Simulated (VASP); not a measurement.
Runs of VASP 6.6.1 on NbP. The structure is that of space group I4_1md (No. 109), or close to it. The cells are those of the table. 

```csv
level,cell,k mesh,gap on the mesh (eV),pressure (GPa),largest force (eV/Å)
r2SCAN,"a = 6.260 Å, angles 148.8, 148.8, 44.8°, 4 atoms",8 × 8 × 8,none,(a),-
r2SCAN,"a = 6.199 Å, angles 148.8, 148.8, 44.8°, 4 atoms",8 × 8 × 8,none,-0.4,0.01
r2SCAN,"a = 6.073 Å, angles 148.8, 148.8, 44.8°, 4 atoms",8 × 8 × 8,none,13.4,0.03
r2SCAN,"a = 6.321 Å, angles 148.8, 148.8, 44.8°, 4 atoms",8 × 8 × 8,none,-10.4,0.01
PBE,"a = 6.199 Å, angles 148.8, 148.8, 44.8°, 4 atoms",10 × 10 × 10,none,0.1,0.02
r2SCAN,"a = 6.136 Å, angles 148.8, 148.8, 44.8°, 4 atoms",8 × 8 × 8,none,(b),0.02
```

Alike in all rows: task single point; potentials or basis VASP PAW PBE potentials, release 64 (Nb_sv, P); no spin polarisation; cutoff (eV) 520; smearing fermi-dirac 0.02 eV.

Q: Estimate the missing entries.

A: (a) -5.8; (b) 6.0.

Caveats: the PAW data sets were made with another functional, which shifts forces and pressure a little (at least some runs); the cell stands under tension (at least some runs); the cell stands under pressure (at least some runs).

A k mesh can miss the band edges, and the runs leave out spin-orbit coupling on Nb.

A gap of «none» marks levels without a gap at the run's occupations.

Wall-clock times with 4 atoms in the input: PBE single point, 3 min; r2SCAN single point (5 runs), 6.6 to 8.2 min each. They ran on one MPI rank of Intel Xeon 6975P-C (Granite Rapids). Launch command: `mpirun -np 1 vasp_std > vasp.out`. The times give a sense of scale, and aren't a controlled comparison. The hosts were shared with other jobs.
